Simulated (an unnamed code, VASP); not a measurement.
# Two plane-wave programs on TaAs

File INCAR:

```
SYSTEM = TaAs
PREC = Accurate ; ENCUT = 600
EDIFF = 1E-7 ; ISMEAR = 0
SIGMA = 0.1 ; LREAL = .FALSE.
LASPH = .TRUE. ; NELM = 100
ALGO = Normal ; ISIF = 3
LWAVE = .FALSE. ; LCHARG = .FALSE.
GGA = PE ; IBRION = 2
NSW = 90 ; EDIFFG = -0.04
```

KPOINTS

```
Automatic mesh
0
G
  6 6 6
  0 0 0
```

POSCAR

```
TaAs
1.0
    3.4468317000      0.0000000000      0.0000000000
    0.0000000000      3.4468317000      0.0000000000
    0.0000000000      0.0000000000      3.6310153400
Ta As
1 1
Direct
    0.5000000000      0.5000000000      0.0000000000
    0.0000000000      0.0000000000      0.5000000000
```

Input for the unnamed code:

```yaml
crystal:
  lattice:
    - [3.4468317, 0.0, 0.0]
    - [0.0, 3.4468317, 0.0]
    - [0.0, 0.0, 3.63101534]
  atoms:
    - { symbol: Ta, position: [0.5, 0.5, 0.0] }
    - { symbol: As, position: [0.0, 0.0, 0.5] }
basis:
  ecutwfc: 420
kpoints:
  mp_grid: { grid: [6, 6, 6] }
hamiltonian:
  xc: pbe
scf:
  occupations: { method: gaussian, width: 0.1 }
  lower_state_search: "off"
output:
  forces: true
  stress: true
  eigenvalues: true
relax:
  adjacent_minimum: "off"
  f_tol: 0.04
  max_steps: 70
  cell: { stress_tol: 0.4 }
```

Alike in both runs: task relaxation of cell and atoms; functional PBE; k mesh 6 × 6 × 6; occupations gaussian, width 0.1 eV; no spin polarisation.

|  | VASP | unnamed code |
| --- | --- | --- |
| version | VASP 6.6.1 | unnamed code |
| potentials or method | VASP PAW PBE potentials, release 64 (Ta_pv, As), cutoff 600 eV | scalar-relativistic, plane waves, PAW |
| valence electrons in the cell | 16 | 28 |

VASP gave:

- gap on the k mesh at the Fermi level, each at its own relaxed structure (eV): none
- relaxed volume (Å³/atom): 16.68
- relaxed cell length with the largest relative difference (Å): 3.221

Problem. What did the unnamed code give for the same quantities?

Solution. gap on the k mesh at the Fermi level, each at its own relaxed structure (eV): none; relaxed volume (Å³/atom): 16.66; relaxed cell length with the largest relative difference (Å): 3.216.

A gap of «none» marks a metal or a gap that the smearing closes. VASP's potentials hold 16 valence electrons a cell and the unnamed code's 28, so a difference there can come from the potentials and not from the codes.

Spin-orbit coupling is off throughout. Noted on VASP's run: the volume moved by over 15 %.

Cost of the runs:

- unnamed code: 13 s of wall time on 1 thread of an AMD EPYC 7B13 (Zen 3), started by `dft run input.yaml --threads 1 --pin off --max-ram 2560MiB --backend cpu --events-out ev --progress --plain --runs-dir out`.

Each run was timed once on a host shared with other jobs, which can slow it. The unnamed code's time covers its whole relaxation, of 6 steps. The unnamed code was a development build. These times show the scale of the cost.
